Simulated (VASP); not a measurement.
The system is TiC3.

```
CELL_PARAMETERS angstrom
3.71009 0.00000 0.00000
0.00000 3.71009 0.00000
0.00000 0.00000 4.12814
ATOMIC_POSITIONS crystal
Ti 0.00000 0.00000 0.50000
C 0.00000 0.00000 0.00000
C 0.00000 0.50000 0.50000
C 0.50000 0.00000 0.50000
```

The cell was generated, and may not be a known phase.

```yaml
Program: VASP 6.6.1
Task: relaxation of cell and atoms
Functional: PBE
Potentials_or_basis: VASP PAW PBE potentials, release 64 (Ti_sv, C)
Cutoff: 600 eV
k_mesh: 5 × 5 × 5
Occupations: gaussian, width 0.2 eV
Spin: no spin polarisation
```

At the start: pressure 19.2 GPa; volume 14.21 Å³/atom.

Task: Where does the relaxation end?

Result: Over 3 steps the energy falls by 246.4 meV/atom and the volume is 16.58 Å³/atom (+16.7 %); space group P4/mmm (No. 123, to 0.1 Å) before, Pm-3m (No. 221, to 0.1 Å).

The path:
| step | energy change (eV) | largest force (eV/Å) | pressure (GPa) | volume (Å³) |
| --- | --- | --- | --- | --- |
| 1 | 0.0000 | 0.0000 | 19.24 | 56.82 |
| 2 | -0.7947 | 0.0000 | -5.05 | 71.43 |
| 3 | -0.9855 | 0.0000 | 0.14 | 66.32 |

Final structure:
```
Ti C
1.0
     4.04937    0.00000    0.00000
     0.00000    4.04937    0.00000
     0.00000    0.00000    4.04479
Ti C
1 3
Direct
  0.00000 0.00000 0.50000
  0.00000 0.00000 0.00000
  0.00000 0.50000 0.50000
  0.50000 0.00000 0.50000
```

Caveat: the volume moved by over 15 % at a fixed basis, so the end points are rough.

The PBE cell relaxation behind this (4 atoms in its input) needed 1.7 min of wall time on one MPI rank of Intel Xeon (Emerald Rapids). Command: `mpirun -np 1 vasp_std > vasp.out`. The host was shared, so the time is rough.
